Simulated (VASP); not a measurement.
Write the native input for VASP 6.6.1 that does the following.

```yaml
Task: single point
Functional: PBE-based screened hybrid with 5 % exact exchange
Potentials_or_basis: VASP PAW PBE potentials, release 64 (Li_sv, Te, Tl_d)
Cutoff: 520 eV
k_mesh: 4 × 4 × 2
Occupations: gaussian, width 0.01 eV
Spin: no spin polarisation
Dipole_correction: no
Grid_for_exact_exchange_PRECFOCK: Normal
Share_of_exact_exchange: 0.05
Further_INCAR_settings: ALGO = Normal; EDIFF = 1e-07; NBANDS = 22
Screening_parameter: 0.2078 1/Å
```

LiTlTe2:

```
Li Te Tl
1.0
     4.59800    0.00000    0.00000
     0.00000    4.59800    0.00000
     0.00000    0.00000    6.47346
Li Te Tl
1 2 1
Direct
  0.00000 0.00000 0.00000
  0.00000 0.50000 0.23092
  0.50000 0.00000 0.76908
  0.50000 0.50000 0.50000
```

These files were run (other wordings do the same):

POSCAR

```
LiTlTe2
1.0
    4.5980007822      0.0000000000      0.0000000000
    0.0000000000      4.5980007822      0.0000000000
    0.0000000000      0.0000000000      6.4734597936
Li Te Tl
1 2 1
Direct
    0.0000000000      0.0000000000      0.0000000000
    0.0000000000      0.5000000000      0.2309160927
    0.5000000000      0.0000000000      0.7690839073
    0.5000000000      0.5000000000      0.5000000000
```

INCAR.step1

```
PREC     = Accurate       # precision mode
ENCUT    = 520            # plane-wave cutoff, eV
EDIFF    = 1E-5           # SCF threshold, eV
ISMEAR   = 0              # smearing method
SIGMA    = 0.01           # smearing width, eV
LREAL    = F              # projectors in reciprocal space
LASPH    = T              # aspherical terms in the spheres
NELM     = 100            # most SCF steps
ALGO     = Normal         # electronic algorithm
ISIF     = 2              # what is computed and relaxed
LWAVE    = T              # write WAVECAR
NBANDS   = 22             # bands
GGA      = PE             # functional
```

INCAR.step2

```
PREC     = Accurate       # precision mode
ENCUT    = 520            # plane-wave cutoff, eV
EDIFF    = 1E-7           # SCF threshold, eV
ISMEAR   = 0              # smearing method
SIGMA    = 0.01           # smearing width, eV
LREAL    = F              # projectors in reciprocal space
LASPH    = T              # aspherical terms in the spheres
NELM     = 100            # most SCF steps
ALGO     = Normal         # electronic algorithm
ISIF     = 2              # what is computed and relaxed
LWAVE    = F              # write WAVECAR
LCHARG   = T              # write CHGCAR
GGA      = PE             # functional
LHFCALC  = T              # exact exchange
AEXX     = 0.05           # exact-exchange fraction
HFSCREEN = 0.2078         # screening, 1/A
PRECFOCK = Normal       
LELF     = T              # ELF
LVHAR    = T            
NBANDS   = 22             # bands
ISTART   = 1
```

KPOINTS

```
regular mesh
0
Gamma
  4 4 2
```

Potentials or basis: VASP PAW PBE potentials, release 64 (Li_sv, Te, Tl_d).

Launch:

```bash
$ cat potpaw_PBE.64/Li_sv/POTCAR potpaw_PBE.64/Te/POTCAR potpaw_PBE.64/Tl_d/POTCAR > POTCAR
$ cp INCAR.step1 INCAR
$ mpirun -np 1 vasp_std > vasp.out
$ cp INCAR.step2 INCAR
$ mpirun -np 1 vasp_std > vasp.out
```

It gave:

* Largest force: 0.114 eV/Å
* Band gap on the k mesh: 0.26 eV

Caveat: the k points lie up to 0.49 Å⁻¹ apart; the PAW data sets were made with another functional, which shifts forces and pressure a little; spin-orbit coupling is left out, which moves the levels of the heavy elements.

Wall time 32 min on 1 thread of AMD EPYC 7R13 Processor (Zen 3) (shared host), peak memory 0.37 GiB.
